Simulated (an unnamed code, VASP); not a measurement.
## PtS2: VASP beside the unnamed code

File INCAR:

```
PREC = Accurate ; ENCUT = 400
EDIFF = 1E-6 ; ISMEAR = 0
SIGMA = 0.04 ; LREAL = False
LASPH = True ; NELM = 120
ALGO = Normal ; ISIF = 2
LWAVE = False ; LCHARG = False
LDIPOL = True ; IDIPOL = 3
DIPOL = 0.5 0.5 0.401 ; GGA = CA
NBANDS = 18 ; GGA_COMPAT = False
NELMDL = -8
```

Contents of KPOINTS:

```
Automatic mesh
0
Gamma
  12 12 1
```

The input POSCAR:

```
PtS2
1.0
    3.5130044337      0.0000000000      0.0000000000
   -1.7565022168      3.0423510832      0.0000000000
    0.0000000000      0.0000000000     21.8600000000
S Pt
2 1
Direct
    0.3333333333      0.6666666667      0.3456096862
    0.6666666667      0.3333333333      0.4568925521
    0.0000000000      0.0000000000      0.4013095922
```

Input for the unnamed code:

```yaml
crystal:
  lattice:
    - [3.5130044337, 0.0, 0.0]
    - [-1.7565022168, 3.0423510832, 0.0]
    - [0.0, 0.0, 21.86]
  atoms:
    - { symbol: S, position: [0.3333333333, 0.6666666667, 0.3456096862] }
    - { symbol: Pt, position: [0.0, 0.0, 0.4013095922] }
    - { symbol: S, position: [0.6666666667, 0.3333333333, 0.4568925521] }
basis:
  ecutwfc: 420
kpoints:
  mp_grid: { grid: [12, 12, 1] }
hamiltonian:
  xc: lda
  pseudopotentials: { kind: paw, paw: { folder: soft_1 } }
scf:
  occupations: { method: gaussian, width: 0.04 }
  n_extra_bands: 7
  max_iter: 160
output:
  forces: true
  eigenvalues: true
  write_density: true
  write_potential: true
  elf: true
  volumetric_format: npy
efield:
  axis: 3
  dipole_correction: true
```

Alike in both runs: task single point; functional LDA; k mesh 12 × 12 × 1; occupations gaussian, width 0.04 eV; no spin polarisation.

```csv
,VASP,unnamed code
version,VASP 6.6.1,unnamed code
potentials or method,"VASP PAW LDA potentials, release 64 (S, Pt), cutoff 400 eV","scalar-relativistic, plane waves, PAW"
valence electrons in the cell,22,30
```

```csv
,VASP,unnamed code,unnamed code less VASP
gap on the k mesh at the Fermi level (eV),1.77,1.77,-0.006
least direct gap on the mesh (eV),1.94,1.94,-0.007
rms of the force components (eV/Å),0.026,0.027,+0.0012
```

The unnamed code warns that its potentials were made for another functional, while VASP's fit it. LDA's correlation is that of Perdew and Zunger in VASP and of Perdew and Wang (1992) in the unnamed code. VASP's potentials hold 22 valence electrons a cell and the unnamed code's 30, so a difference there can come from the potentials and not from the codes. The unnamed code's warnings: xc potential rough in thin density.

Neither program's run includes spin-orbit coupling.

How long it took:

|  | VASP | unnamed code |
| --- | --- | --- |
| wall time | not given | 3.6 s |
| run on | 1 core | 2 threads |
| processor | Intel Xeon Platinum 8488C (Sapphire Rapids) | Intel Xeon 6975P-C (Granite Rapids) |
| launch command | `mpirun -np 1 vasp_std > vasp.out` | `dft run input.yaml --threads 2 --pin off --max-ram 5120MiB --backend cpu --events-out ev --progress --plain --runs-dir out` |

Each time is that of a single run on a host shared with other jobs, which can slow it. A time includes anything else that the run computed. The unnamed code was a development build.
